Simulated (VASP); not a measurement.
# Ti (P2_1/m) in VASP: single point with PBEsol

Aim: the single point of Ti with PBEsol.

Everything below comes from runs of VASP 6.6.1. Logs are shortened: lines on timing, memory, paths and dates and some standing lists are left out, and cuts for length are marked.

## (1) The cell of the first run

The structure is monoclinic, space group P2_1/m (No. 11). The conventional cell has a = 2.900 Å, b = 4.591 Å, c = 2.900 Å, α = 90.00°, β = 120.00°, γ = 90.00°. Ti (site symmetry m) has 12 Ti at 2.73 to 2.93 Å within 3.6 Å.

## (2) Single point, PBEsol (atom 1 (Ti) moved by (-0.200, +0.000) A along [1 1 0] and z)

File INCAR:

```
SYSTEM = Ti
PREC = Accurate
ENCUT = 500
EDIFF = 1E-6
ISMEAR = 0
SIGMA = 0.15
LREAL = .False.
LASPH = .True.
NELM = 120
ALGO = Normal
ISIF = 2
LWAVE = .False.
LCHARG = .False.
GGA = PS
NBANDS = 19
GGA_COMPAT = .False.
```

File KPOINTS:

```
regular mesh
0
Gamma
  24 24 14
  0 0 0
```

File POSCAR:

```
Ti
1.0
    2.9004352003      0.0000000000      0.0000000000
   -1.4502176001      2.5118505655      0.0000000000
    0.0000000000      0.0000000000      4.5909904468
Ti
2
Direct
    0.2564238356      0.6103650068      0.2500000000
    0.6666666667      0.3333333333      0.7500000000
```

Potentials or basis: VASP PAW PBE potentials, release 64 (Ti_sv).

On the command line:

```console
$ cat potpaw_PBE.64/Ti_sv/POTCAR > POTCAR
$ mpirun -np 1 vasp_std > vasp.out
```

OUTCAR:

```text
SYSTEM = Ti
   PREC = Accurate
   ENCUT = 500
   EDIFF = 1E-6
   ISMEAR = 0
   LREAL = .False.
   LASPH = .True.
   NELM = 120
   ISIF = 2
   GGA = PS

 ion  position               nearest neighbor table
   1  0.256  0.610  0.250-   2 2.73   2 2.73   2 2.88   2 2.88
   2  0.667  0.333  0.750-   1 2.73   1 2.73   1 2.88   1 2.88

  LATTYP: Found a hexagonal cell.
 ALAT       =     2.9004352003
 C/A-ratio  =     1.5828626153

  Lattice vectors:

 A1 = (   2.9004352003,   0.0000000000,   0.0000000000)
 A2 = (  -1.4502176001,   2.5118505655,   0.0000000000)
 A3 = (   0.0000000000,   0.0000000000,   4.5909904468)

Analysis of symmetry for initial positions (statically):
=====================================================================
 Subroutine PRICEL returns:
 Original cell was already a primitive cell.

 Routine SETGRP: Setting up the symmetry group for a
 hexagonal supercell.

 Subroutine GETGRP returns: Found  4 space group operations
 (whereof  1 operations were pure point group operations)
 out of a pool of 24 trial point group operations.

The static configuration has the point symmetry C_1 .
 The point group associated with its full space group is C_2h.

Analysis of symmetry for dynamics (positions and initial velocities):
=====================================================================
 Subroutine PRICEL returns:
 Original cell was already a primitive cell.

 Routine SETGRP: Setting up the symmetry group for a
 hexagonal supercell.

 Subroutine GETGRP returns: Found  4 space group operations
 (whereof  1 operations were pure point group operations)
 out of a pool of 24 trial point group operations.

The dynamic configuration has the point symmetry C_1 .
 The point group associated with its full space group is C_2h.

 Subroutine INISYM returns: Found  4 space group operations
 (whereof  1 operations are pure point group operations),
 and found     1 'primitive' translations

----------------------------------------------------------------------------------------

                                     Primitive cell

  volume of cell :      33.4475

  direct lattice vectors                    reciprocal lattice vectors
     2.900435200  0.000000000  0.000000000     0.344775846  0.199056428  0.000000000
    -1.450217600  2.511850566  0.000000000     0.000000000  0.398112855  0.000000000
     0.000000000  0.000000000  4.590990447     0.000000000  0.000000000  0.217817922

  length of vectors
     2.900435200  2.900435200  4.590990447     0.398112855  0.398112855  0.217817922

  position of ions in fractional coordinates (direct lattice)
     0.256423836  0.610365007  0.250000000
     0.666666667  0.333333333  0.750000000

  ion indices of the primitive-cell ions
   primitive index   ion index
                 1           1
                 2           2

----------------------------------------------------------------------------------------

 KPOINTS: regular mesh

Automatic generation of k-mesh.
 Grid dimensions read from file:
 generate k-points for:   24   24   14

 Generating k-lattice:

  Cartesian coordinates                     Fractional coordinates (reciprocal lattice)
     0.014365660  0.008294018  0.000000000     0.041666667 -0.000000000  0.000000000
     0.000000000  0.016588036  0.000000000     0.000000000  0.041666667  0.000000000
     0.000000000  0.000000000  0.015558423     0.000000000  0.000000000  0.071428571

  Length of vectors
     0.016588036  0.016588036  0.015558423

  Shift w.r.t. Gamma in fractional coordinates (k-lattice)
     0.000000000  0.000000000  0.000000000

 Subroutine IBZKPT returns following result:
 ===========================================

 Found   2320 irreducible k-points:

 Following reciprocal coordinates:
            Coordinates               Weight
  0.000000  0.000000  0.000000      1.000000
  0.041667  0.000000  0.000000      2.000000
  0.000000  0.041667  0.000000      2.000000
 -0.041667  0.041667  0.000000      2.000000
  0.083333  0.000000  0.000000      2.000000
  0.000000  0.083333  0.000000      2.000000
[... 16 lines left out ...]
  0.333333  0.000000  0.000000      2.000000
  0.000000  0.333333  0.000000      2.000000
 [... further k-points ...]
   k-points           NKPTS =   2320   k-points in BZ     NKDIM =   2320   number of bands    NBANDS=     19
   number of dos      NEDOS =    301   number of ions     NIONS =      2
   total plane-waves  NPLWV =  20736
   dimension x,y,z NGX =    24 NGY =   24 NGZ =   36
   dimension x,y,z NGXF=    48 NGYF=   48 NGZF=   72
   ions per type =               2
   NGX,Y,Z   is equivalent  to a cutoff of  13.76, 13.76, 13.04 a.u.
   NGXF,Y,Z  is equivalent  to a cutoff of  27.51, 27.51, 26.07 a.u.
 SYSTEM =  Ti
   PREC   = accura    normal or accurate (medium, high low for compatibility)
   ISTART =      0    job   : 0-new  1-cont  2-samecut
   ICHARG =      2    charge: 1-file 2-atom 10-const
   ISPIN  =      1    spin polarized calculation?
   LNONCOLLINEAR =      F non collinear calculations
   LSORBIT =      F    spin-orbit coupling
   LASPH  =      T    aspherical Exc in radial PAW
   ENCUT  =  500.0 eV  36.75 Ry    6.06 a.u.   5.29  5.29  8.37*2*pi/ulx,y,z
   NELM   =    120;   NELMIN=  2; NELMDL= -5     # of ELM steps
   EDIFF  = 0.1E-05   stopping-criterion for ELM
   LREAL  =      F    real-space projection
   EDIFFG = 0.1E-04   stopping-criterion for IOM
   NSW    =      0    number of steps for IOM
   IBRION =     -1    ionic relax: 0-MD 1-quasi-New 2-CG
   NFREE  =      0    steps in history (QN), initial steepest desc. (CG)
   ISIF   =      2    stress and relaxation
   ISYM   =      2    0-nonsym 1-usesym 2-fastsym
   POTIM  = 0.5000    time-step for ionic-motion
   TEBEG  =    0.0;   TEEND  =   0.0 temperature during run
   PSTRESS=    0.0 pullay stress
   NELECT =      24.0000    total number of electrons
   NUPDOWN=      -1.0000    fix difference up-down
   EMIN   =  10.00;   EMAX   =-10.00  energy-range for DOS
   EFERMI =   0.00;   METHOD = LEGACY
   ISMEAR =     0;   SIGMA  =   0.15  broadening in eV -4-tet -1-fermi 0-gaus
   EFERMI_NEDOS =   21; number of points for ismear=-14 and -15
   IALGO  =     38    algorithm
   IMIX   =      4    mixing-type and parameters
     AMIX     =   0.40;   BMIX     =  1.00
     AMIX_MAG =   1.60;   BMIX_MAG =  1.00
  volume/ion in A,a.u.               =      16.72       112.86
  Fermi-wavevector in a.u.,A,eV,Ry     =   1.465629  2.769638 29.226255  2.148069
  Thomas-Fermi vector in A             =   2.581463
   LORBIT       =      0    0 simple, 1 ext, 2 COOP (PROOUT), +10 PAW based schemes
   GGA     = PS    functional components
   LHFCALC =     F    Hartree Fock is set to
   AEXX    =    0.0000 exact exchange contribution
   IVDW    =     0    specifies the selected vdW correction
   LEPSILON=     F    determine dielectric tensor
   LRPA    =     F    only Hartree local field effects (RPA)
 non-spin polarized calculation
 Gauss-broadening in eV      SIGMA  =   0.15
  energy-cutoff  :      500.00
  volume of cell :       33.45
 maximum number of plane-waves:       868
 NGX is ok and might be reduce to    24

 number of electron      24.0000002 magnetization

 Free energy of the ion-electron system (eV)
  ---------------------------------------------------
  ext. energy  EPLUGINS =         0.00000000
  ---------------------------------------------------
  free energy    TOTEN  =       -16.66297267 eV

  energy without entropy =      -16.63609031  energy(sigma->0) =      -16.64953149

 E-fermi :   8.5742     XC(G=0): -11.8153

 val. band max:        8.5737164824   @ k =   0.2917  -0.0417  -0.3571
 cond. band min:       8.5742365905   @ k =   0.2917  -0.0833  -0.3571
 fundamental gap:      0.0005201081
 Fermi energy:         8.5741718196

 k-point     1 :       0.0000    0.0000    0.0000
  band No.  band energies     occupation
      1     -47.9479      2.00000
      2     -47.7787      2.00000
      3     -24.6925      2.00000
      4     -23.9846      2.00000
      5     -23.9243      2.00000
      6     -23.8673      2.00000
[... 11 lines left out ...]
     18      10.6993      0.00000
     19      11.5218      0.00000

 k-point     2 :       0.0417    0.0000    0.0000
  band No.  band energies     occupation
      1     -47.9458      2.00000
      2     -47.7780      2.00000
      3     -24.6877      2.00000
      4     -23.9933      2.00000
      5     -23.9287      2.00000
      6     -23.8676      2.00000
[... 11 lines left out ...]
     18      10.6452      0.00000
     19      11.5659      0.00000

 k-point     3 :       0.0000    0.0417    0.0000
  band No.  band energies     occupation
      1     -47.9460      2.00000
      2     -47.7778      2.00000
      3     -24.6886      2.00000
      4     -23.9882      2.00000
      5     -23.9332      2.00000
      6     -23.8752      2.00000
[... 11 lines left out ...]
     18      10.6531      0.00000
     19      11.6914      0.00000

 k-point     4 :      -0.0417    0.0417    0.0000
  band No.  band energies     occupation
      1     -47.9459      2.00000
      2     -47.7779      2.00000
      3     -24.6883      2.00000
      4     -23.9900      2.00000
      5     -23.9312      2.00000
      6     -23.8738      2.00000
[... 11 lines left out ...]
     18      10.6584      0.00000
     19      11.6371      0.00000

 k-point     5 :       0.0833    0.0000    0.0000
  band No.  band energies     occupation
      1     -47.9394      2.00000
      2     -47.7759      2.00000
      3     -24.6733      2.00000
      4     -24.0186      2.00000
      5     -23.9406      2.00000
      6     -23.8716      2.00000
[... 11 lines left out ...]
     18      10.5093      0.00000
     19      11.6687      0.00000

 k-point     6 :       0.0000    0.0833    0.0000
  band No.  band energies     occupation
      1     -47.9403      2.00000
      2     -47.7751      2.00000
      3     -24.6771      2.00000
      4     -24.0002      2.00000
      5     -23.9578      2.00000
      6     -23.8991      2.00000
[... 11 lines left out ...]
     18      10.5648      0.00000
     19      11.9966      0.00000

 k-point     7 :      -0.0833    0.0833    0.0000
  band No.  band energies     occupation
      1     -47.9400      2.00000
      2     -47.7754      2.00000
      3     -24.6758      2.00000
      4     -24.0075      2.00000
      5     -23.9492      2.00000
      6     -23.8956      2.00000
[... 11 lines left out ...]
     18      10.5606      0.00000
     19      11.8350      0.00000

 k-point     8 :       0.1250   -0.0000    0.0000
  band No.  band energies     occupation
      1     -47.9292      2.00000
      2     -47.7728      2.00000
      3     -24.6497      2.00000
      4     -24.0589      2.00000
      5     -23.9579      2.00000
      6     -23.9105      2.00000
[... 256 lines left out ...]
 k-point    20 :       0.2917    0.0000    0.0000
  band No.  band energies     occupation
      1     -47.8618      2.00000
      2     -47.7583      2.00000
      3     -24.4813      2.00000
      4     -24.3041      2.00000
      5     -24.1809      2.00000
      6     -24.0475      2.00000
[... 11 lines left out ...]
     18      11.2355      0.00000
     19      12.1624      0.00000

 k-point    21 :       0.0000    0.2917    0.0000
  band No.  band energies     occupation
      1     -47.8732      2.00000
      2     -47.7472      2.00000
      3     -24.5344      2.00000
      4     -24.2956      2.00000
      5     -24.1725      2.00000
      6     -24.0714      2.00000
[... 11 lines left out ...]
     18      11.3707      0.00000
     19      12.3164      0.00000

 k-point    22 :      -0.2917    0.2917    0.0000
  band No.  band energies     occupation
      1     -47.8695      2.00000
      2     -47.7507      2.00000
      3     -24.5174      2.00000
      4     -24.2977      2.00000
      5     -24.1784      2.00000
      6     -24.0581      2.00000
[... 11 lines left out ...]
     18      11.3659      0.00000
     19      12.1850      0.00000

 k-point    23 :       0.3333    0.0000    0.0000
  band No.  band energies     occupation
      1     -47.8423      2.00000
      2     -47.7572      2.00000
      3     -24.4264      2.00000
      4     -24.3652      2.00000
      5     -24.2464      2.00000
      6     -24.0678      2.00000
[... 11 lines left out ...]
     18      11.5777      0.00000
     19      12.2160      0.00000

 k-point    24 :       0.0000    0.3333    0.0000
  band No.  band energies     occupation
      1     -47.8579      2.00000
      2     -47.7420      2.00000
      3     -24.4994      2.00000
      4     -24.3646      2.00000
      5     -24.2288      2.00000
      6     -24.0897      2.00000
[... 11 lines left out ...]
     18      11.6539      0.00000
     19      12.3313      0.00000

 [... further k-points ...]

------------------------ aborting loop because EDIFF is reached ----------------------------------------

  FORCE on cell =-STRESS in cart. coord.  units (eV):
  Direction    XX          YY          ZZ          XY          YZ          ZX
  --------------------------------------------------------------------------------------
  -------------------------------------------------------------------------------------
  Total        0.2125883     -0.5045122     -0.0143621      0.4128287      0.0000000      0.0000000
  in kB       10.1832523    -24.1667874     -0.6879641     19.7750262      0.0000000      0.0000000
  external PRESSURE =      -4.8904997 kB  Pullay stress =       0.0000000 kB

 VOLUME and BASIS-vectors are now :
 -----------------------------------------------------------------------------
  energy-cutoff  :      500.00
  volume of cell :       33.45
      direct lattice vectors                 reciprocal lattice vectors
     2.900435200  0.000000000  0.000000000     0.344775846  0.199056428  0.000000000
    -1.450217600  2.511850566  0.000000000     0.000000000  0.398112855  0.000000000
     0.000000000  0.000000000  4.590990447     0.000000000  0.000000000  0.217817922

 POSITION                                       TOTAL-FORCE (eV/Angst)
 -----------------------------------------------------------------------------------
     -0.14142      1.53315      1.14775         0.188407      0.175078      0.000000
      1.45022      0.83728      3.44324        -0.188407     -0.175078     -0.000000
 -----------------------------------------------------------------------------------
    total drift:                                0.000005      0.000005      0.000000

  FREE ENERGIE OF THE ION-ELECTRON SYSTEM (eV)
  ---------------------------------------------------
  free  energy   TOTEN  =       -16.6629726711 eV

  energy  without entropy=      -16.6360903062  energy(sigma->0) =      -16.64953149
```

Wall time 14 min (1 thread of Intel Xeon 8259CL, shared host); peak memory 1.1 GiB.

What came out:

- Free energy: -16.6630 eV
- Pressure: -0.5 GPa
- Largest force: 0.257 eV/Å
- Band gap on the k mesh: zero (bands 12 and 13 overlap by 1.20 eV)

Forces on the atoms (eV/Å):
```
Ti   0.188  0.175  0.000
Ti  -0.188 -0.175  0.000
```

Stress tensor (GPa, compression positive):
```
 1.02  1.98  0.00
 1.98 -2.42  0.00
 0.00  0.00 -0.07
```

Levels at points of the mesh, in eV from the Fermi level:
| k point | band 9 | band 10 | band 11 | band 12 | band 13 | band 14 | band 15 | band 16 |
| --- | --- | --- | --- | --- | --- | --- | --- | --- |
| (0.00, 0.00, 0.00) | -6.26 | -2.73 | 0.76 | 0.77 | 0.94 | 0.94 | 1.25 | 1.43 |
| (0.50, 0.00, 0.00) | -2.26 | -2.15 | -1.55 | -0.61 | 0.10 | 0.61 | 1.10 | 3.48 |
| (0.00, 0.50, 0.00) | -2.50 | -2.21 | -2.12 | -0.47 | 0.48 | 1.18 | 1.34 | 3.64 |
| (0.50, 0.50, 0.00) | -2.41 | -2.18 | -1.99 | -0.50 | 0.57 | 0.89 | 1.20 | 3.59 |
| (0.00, 0.00, 0.50) | -4.34 | -4.34 | 0.10 | 0.10 | 0.67 | 0.67 | 0.86 | 0.86 |
| (0.50, 0.00, 0.50) | -2.70 | -2.70 | -0.76 | -0.76 | 1.52 | 1.52 | 1.89 | 1.89 |
| (0.00, 0.50, 0.50) | -2.53 | -2.53 | -0.95 | -0.95 | 1.35 | 1.35 | 1.97 | 1.97 |
| (0.50, 0.50, 0.50) | -2.59 | -2.59 | -0.92 | -0.92 | 1.36 | 1.36 | 2.06 | 2.06 |

Caveat: the cell differs from its parent crystal (atom 1 (Ti) moved by (-0.200, +0.000) A along [1 1 0] and z); the PAW data sets were made with another functional, which shifts forces and pressure a little.
